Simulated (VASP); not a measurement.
# MnO2 (P4_2/mnm) in VASP: single point with PBE

Aim: the single point of MnO2 with PBE.

Program: VASP 6.6.1. These are calculated values, not measurements. Logs are shortened: lines on timing, memory, paths and dates and some standing lists are left out, and cuts for length are marked.

### 1 The cell of the first run

Symmetry: P4_2/mnm, No. 136, tetragonal system. The conventional cell has a = 4.563 Å, b = 4.563 Å, c = 3.108 Å, α = 90.00°, β = 90.00°, γ = 90.00°. O (site symmetry m2m) has 3 Mn at 1.97 to 2.00 Å and 1 O at 2.52 Å within 2.6 Å. Within 2.6 Å of Mn (site symmetry mmm) lie 6 O at 1.97 to 2.00 Å.

### 2 Single point, PBE

Contents of INCAR:

```
SYSTEM = MnO2
ALGO     = Normal         ! electronic algorithm
EDIFF    = 1E-6           ! SCF threshold, eV
ENCUT    = 600            ! plane-wave cutoff, eV
GGA      = PE             ! functional
GGA_COMPAT= .FALSE.      
ISIF     = 2              ! what is computed and relaxed
ISMEAR   = 1              ! smearing method
LASPH    = .TRUE.         ! aspherical terms in the spheres
LCHARG   = .TRUE.         ! write CHGCAR
LELF     = .TRUE.         ! ELF
LREAL    = .FALSE.        ! projectors in reciprocal space
LVHAR    = .TRUE.       
LWAVE    = .FALSE.        ! write WAVECAR
NBANDS   = 34             ! bands
NELM     = 120            ! most SCF steps
PREC     = Accurate       ! precision mode
SIGMA    = 0.1468         ! smearing width, eV
```

Contents of KPOINTS:

```
k-points
0
G
  4 4 6
  0 0 0
```

Contents of POSCAR:

```
MnO2
1.0
    4.5627030000      0.0000000000      0.0000000000
    0.0000000000      4.5627030000      0.0000000000
    0.0000000000      0.0000000000      3.1079880000
O Mn
4 2
Direct
    0.3046000000      0.3046000000      0.0000000000
    0.1954000000      0.8046000000      0.5000000000
    0.6954000000      0.6954000000      0.0000000000
    0.8046000000      0.1954000000      0.5000000000
    0.0000000000      0.0000000000      0.0000000000
    0.5000000000      0.5000000000      0.5000000000
```

Potentials or basis: VASP PAW PBE potentials, release 64 (O, Mn_pv).

The run is started by

```console
> cat potpaw_PBE.64/O/POTCAR potpaw_PBE.64/Mn_pv/POTCAR > POTCAR
> mpirun -np 1 vasp_std > vasp.out
```

OUTCAR:

```text
SYSTEM = MnO2
   EDIFF = 1E-6
   ENCUT = 600
   GGA = PE
   ISIF = 2
   ISMEAR = 1
   LASPH = .TRUE.
   LREAL = .FALSE.
   NELM = 120
   PREC = Accurate

 ion  position               nearest neighbor table
   1  0.305  0.305  0.000-   5 1.97   6 2.00   6 2.00
   2  0.195  0.805  0.500-   6 1.97   5 2.00   5 2.00
   3  0.695  0.695  0.000-   5 1.97   6 2.00   6 2.00
   4  0.805  0.195  0.500-   6 1.97   5 2.00   5 2.00
   5  0.000  0.000  0.000-   1 1.97   3 1.97   2 2.00   4 2.00   2 2.00   4 2.00
   6  0.500  0.500  0.500-   2 1.97   4 1.97   3 2.00   1 2.00   1 2.00   3 2.00

  LATTYP: Found a simple tetragonal cell.
 ALAT       =     4.5627030000
 C/A-ratio  =     0.6811725418

  Lattice vectors:

 A1 = (   4.5627030000,   0.0000000000,   0.0000000000)
 A2 = (   0.0000000000,   4.5627030000,   0.0000000000)
 A3 = (   0.0000000000,   0.0000000000,   3.1079880000)

Analysis of symmetry for initial positions (statically):
=====================================================================
 Subroutine PRICEL returns:
 Original cell was already a primitive cell.

 Routine SETGRP: Setting up the symmetry group for a
 simple tetragonal supercell.

 Subroutine GETGRP returns: Found 16 space group operations
 (whereof  8 operations were pure point group operations)
 out of a pool of 16 trial point group operations.

The static configuration has the point symmetry D_2h.
 The point group associated with its full space group is D_4h.

Analysis of symmetry for dynamics (positions and initial velocities):
=====================================================================
 Subroutine PRICEL returns:
 Original cell was already a primitive cell.

 Routine SETGRP: Setting up the symmetry group for a
 simple tetragonal supercell.

 Subroutine GETGRP returns: Found 16 space group operations
 (whereof  8 operations were pure point group operations)
 out of a pool of 16 trial point group operations.

The dynamic configuration has the point symmetry D_2h.
 The point group associated with its full space group is D_4h.

 Subroutine INISYM returns: Found 16 space group operations
 (whereof  8 operations are pure point group operations),
 and found     1 'primitive' translations

----------------------------------------------------------------------------------------

                                     Primitive cell

  volume of cell :      64.7029

  direct lattice vectors                    reciprocal lattice vectors
     4.562703000  0.000000000  0.000000000     0.219168331  0.000000000  0.000000000
     0.000000000  4.562703000  0.000000000     0.000000000  0.219168331  0.000000000
     0.000000000  0.000000000  3.107988000     0.000000000  0.000000000  0.321751564

  length of vectors
     4.562703000  4.562703000  3.107988000     0.219168331  0.219168331  0.321751564

  position of ions in fractional coordinates (direct lattice)
     0.304600000  0.304600000  0.000000000
     0.195400000  0.804600000  0.500000000
     0.695400000  0.695400000  0.000000000
     0.804600000  0.195400000  0.500000000
     0.000000000  0.000000000  0.000000000
     0.500000000  0.500000000  0.500000000

  ion indices of the primitive-cell ions
   primitive index   ion index
                 1           1
                 2           2
                 3           3
                 4           4
                 5           5
                 6           6

----------------------------------------------------------------------------------------

 KPOINTS: k-points

Automatic generation of k-mesh.
 Grid dimensions read from file:
 generate k-points for:    4    4    6

 Generating k-lattice:

  Cartesian coordinates                     Fractional coordinates (reciprocal lattice)
     0.054792083  0.000000000  0.000000000     0.250000000  0.000000000  0.000000000
     0.000000000  0.054792083  0.000000000     0.000000000  0.250000000  0.000000000
     0.000000000  0.000000000  0.053625261     0.000000000  0.000000000  0.166666667

  Length of vectors
     0.054792083  0.054792083  0.053625261

  Shift w.r.t. Gamma in fractional coordinates (k-lattice)
     0.000000000  0.000000000  0.000000000

 Subroutine IBZKPT returns following result:
 ===========================================

 Found     24 irreducible k-points:

 Following reciprocal coordinates:
            Coordinates               Weight
  0.000000  0.000000  0.000000      1.000000
  0.250000  0.000000  0.000000      4.000000
  0.500000  0.000000  0.000000      2.000000
  0.250000  0.250000  0.000000      4.000000
  0.500000  0.250000  0.000000      4.000000
  0.500000  0.500000  0.000000      1.000000
[... 16 lines left out ...]
  0.500000  0.250000  0.500000      4.000000
  0.500000  0.500000  0.500000      1.000000
   k-points           NKPTS =     24   k-points in BZ     NKDIM =     24   number of bands    NBANDS=     34
   number of dos      NEDOS =    301   number of ions     NIONS =      6
   total plane-waves  NPLWV =  36288
   dimension x,y,z NGX =    36 NGY =   36 NGZ =   28
   dimension x,y,z NGXF=    72 NGYF=   72 NGZF=   56
   ions per type =               4   2
   NGX,Y,Z   is equivalent  to a cutoff of  13.12, 13.12, 14.98 a.u.
   NGXF,Y,Z  is equivalent  to a cutoff of  26.23, 26.23, 29.95 a.u.
 SYSTEM =  MnO2
   PREC   = accura    normal or accurate (medium, high low for compatibility)
   ISTART =      0    job   : 0-new  1-cont  2-samecut
   ICHARG =      2    charge: 1-file 2-atom 10-const
   ISPIN  =      1    spin polarized calculation?
   LNONCOLLINEAR =      F non collinear calculations
   LSORBIT =      F    spin-orbit coupling
   LASPH  =      T    aspherical Exc in radial PAW
   ENCUT  =  600.0 eV  44.10 Ry    6.64 a.u.   9.11  9.11  6.21*2*pi/ulx,y,z
   NELM   =    120;   NELMIN=  2; NELMDL= -5     # of ELM steps
   EDIFF  = 0.1E-05   stopping-criterion for ELM
   LREAL  =      F    real-space projection
   EDIFFG = 0.1E-04   stopping-criterion for IOM
   NSW    =      0    number of steps for IOM
   IBRION =     -1    ionic relax: 0-MD 1-quasi-New 2-CG
   NFREE  =      0    steps in history (QN), initial steepest desc. (CG)
   ISIF   =      2    stress and relaxation
   ISYM   =      2    0-nonsym 1-usesym 2-fastsym
   POTIM  = 0.5000    time-step for ionic-motion
   TEBEG  =    0.0;   TEEND  =   0.0 temperature during run
   PSTRESS=    0.0 pullay stress
   NELECT =      50.0000    total number of electrons
   NUPDOWN=      -1.0000    fix difference up-down
   EMIN   =  10.00;   EMAX   =-10.00  energy-range for DOS
   EFERMI =   0.00;   METHOD = LEGACY
   ISMEAR =     1;   SIGMA  =   0.15  broadening in eV -4-tet -1-fermi 0-gaus
   EFERMI_NEDOS =   21; number of points for ismear=-14 and -15
   IALGO  =     38    algorithm
   IMIX   =      4    mixing-type and parameters
     AMIX     =   0.40;   BMIX     =  1.00
     AMIX_MAG =   1.60;   BMIX_MAG =  1.00
  volume/ion in A,a.u.               =      10.78        72.77
  Fermi-wavevector in a.u.,A,eV,Ry     =   1.502301  2.838937 30.707097  2.256908
  Thomas-Fermi vector in A             =   2.613559
   LORBIT       =      0    0 simple, 1 ext, 2 COOP (PROOUT), +10 PAW based schemes
   GGA     = PE    functional components
   LHFCALC =     F    Hartree Fock is set to
   AEXX    =    0.0000 exact exchange contribution
   IVDW    =     0    specifies the selected vdW correction
   LEPSILON=     F    determine dielectric tensor
   LRPA    =     F    only Hartree local field effects (RPA)
 non-spin polarized calculation
 Methfessel and Paxton  Order N= 1 SIGMA  =   0.15
  energy-cutoff  :      600.00
  volume of cell :       64.70
 maximum number of plane-waves:      2190
   NGX = 19   NGY = 19   NGZ = 13

 number of electron      50.0000046 magnetization

 Free energy of the ion-electron system (eV)
  ---------------------------------------------------
  ext. energy  EPLUGINS =         0.00000000
  ---------------------------------------------------
  free energy    TOTEN  =       -45.12155722 eV

  energy without entropy =      -45.11027254  energy(sigma->0) =      -45.11779566

 E-fermi :   3.4995     XC(G=0): -11.2140

 val. band max:        3.4771469091   @ k =   0.0000   0.0000   0.3333
 cond. band min:       3.5002334410   @ k =   0.5000   0.2500   0.1667
 fundamental gap:      0.0230865319
 Fermi energy:         3.4995339294

 k-point     1 :       0.0000    0.0000    0.0000
  band No.  band energies     occupation
      1     -45.2968      2.00000
      2     -45.2968      2.00000
      3     -45.0568      2.00000
      4     -45.0568      2.00000
      5     -44.9913      2.00000
      6     -44.9864      2.00000
[... 26 lines left out ...]
     33      10.1573      0.00000
     34      13.8778      0.00000

 k-point     2 :       0.2500    0.0000    0.0000
  band No.  band energies     occupation
      1     -45.2968      2.00000
      2     -45.2968      2.00000
      3     -45.0569      2.00000
      4     -45.0569      2.00000
      5     -44.9906      2.00000
      6     -44.9871      2.00000
[... 26 lines left out ...]
     33      10.9476      0.00000
     34      13.6457      0.00000

 k-point     3 :       0.5000    0.0000    0.0000
  band No.  band energies     occupation
      1     -45.2967      2.00000
      2     -45.2967      2.00000
      3     -45.0571      2.00000
      4     -45.0571      2.00000
      5     -44.9888      2.00000
      6     -44.9888      2.00000
[... 26 lines left out ...]
     33      12.5193      0.00000
     34      12.5193      0.00000
[... 704 lines left out ...]
 k-point    23 :       0.5000    0.2500    0.5000
  band No.  band energies     occupation
      1     -45.2938      2.00000
      2     -45.2938      2.00000
      3     -45.0504      2.00000
      4     -45.0504      2.00000
      5     -45.0346      2.00000
      6     -45.0346      2.00000
[... 26 lines left out ...]
     33      14.9804      0.00000
     34      14.9804      0.00000

 k-point    24 :       0.5000    0.5000    0.5000
  band No.  band energies     occupation
      1     -45.2937      2.00000
      2     -45.2937      2.00000
      3     -45.0501      2.00000
      4     -45.0501      2.00000
      5     -45.0349      2.00000
      6     -45.0349      2.00000
[... 26 lines left out ...]
     33      14.8497      0.00000
     34      14.8497      0.00000

------------------------ aborting loop because EDIFF is reached ----------------------------------------

  FORCE on cell =-STRESS in cart. coord.  units (eV):
  Direction    XX          YY          ZZ          XY          YZ          ZX
  --------------------------------------------------------------------------------------
  -------------------------------------------------------------------------------------
  Total      -10.7174340    -10.7174340    -17.0421051      0.0000000      0.0000000      0.0000000
  in kB     -265.3857904   -265.3857904   -421.9977042      0.0000000      0.0000000      0.0000000
  external PRESSURE =    -317.5897617 kB  Pullay stress =       0.0000000 kB

 VOLUME and BASIS-vectors are now :
 -----------------------------------------------------------------------------
  energy-cutoff  :      600.00
  volume of cell :       64.70
      direct lattice vectors                 reciprocal lattice vectors
     4.562703000  0.000000000  0.000000000     0.219168331  0.000000000  0.000000000
     0.000000000  4.562703000  0.000000000     0.000000000  0.219168331  0.000000000
     0.000000000  0.000000000  3.107988000     0.000000000  0.000000000  0.321751564

 POSITION                                       TOTAL-FORCE (eV/Angst)
 -----------------------------------------------------------------------------------
      1.38980      1.38980      0.00000         0.155598      0.155598      0.000000
      0.89155      3.67115      1.55399        -0.155598      0.155598      0.000000
      3.17290      3.17290      0.00000        -0.155598     -0.155598      0.000000
      3.67115      0.89155      1.55399         0.155598     -0.155598      0.000000
      0.00000      0.00000      0.00000         0.000000      0.000000      0.000000
      2.28135      2.28135      1.55399         0.000000      0.000000      0.000000
 -----------------------------------------------------------------------------------
    total drift:                                0.000000      0.000000     -0.000000

  FREE ENERGIE OF THE ION-ELECTRON SYSTEM (eV)
  ---------------------------------------------------
  free  energy   TOTEN  =       -45.1215572185 eV

  energy  without entropy=      -45.1102725445  energy(sigma->0) =      -45.11779566
```

Run time: 56 s. Hardware: 1 thread of Intel Xeon 8481C, shared host; peak memory 0.21 GiB.

What came out:

```
Free energy            : -45.1216 eV
Pressure               : -31.8 GPa
Largest force          : 0.220 eV/Å
Band gap on the k mesh : zero (bands 25 and 26 overlap by 0.74 eV)
```

Forces on the atoms (eV/Å):
```
O    0.156  0.156  0.000
O   -0.156  0.156  0.000
O   -0.156 -0.156  0.000
O    0.156 -0.156  0.000
Mn   0.000  0.000  0.000
Mn   0.000  0.000  0.000
```

Caveat: the stress differs along the axes, from -42 to -27 GPa; the run has no spin polarisation; semilocal functionals often make such compounds metallic where correlation or magnetic order opens a gap, which also shifts bond lengths.

The gap in the log of VASP goes by the Fermi energy; the results here count the filled bands.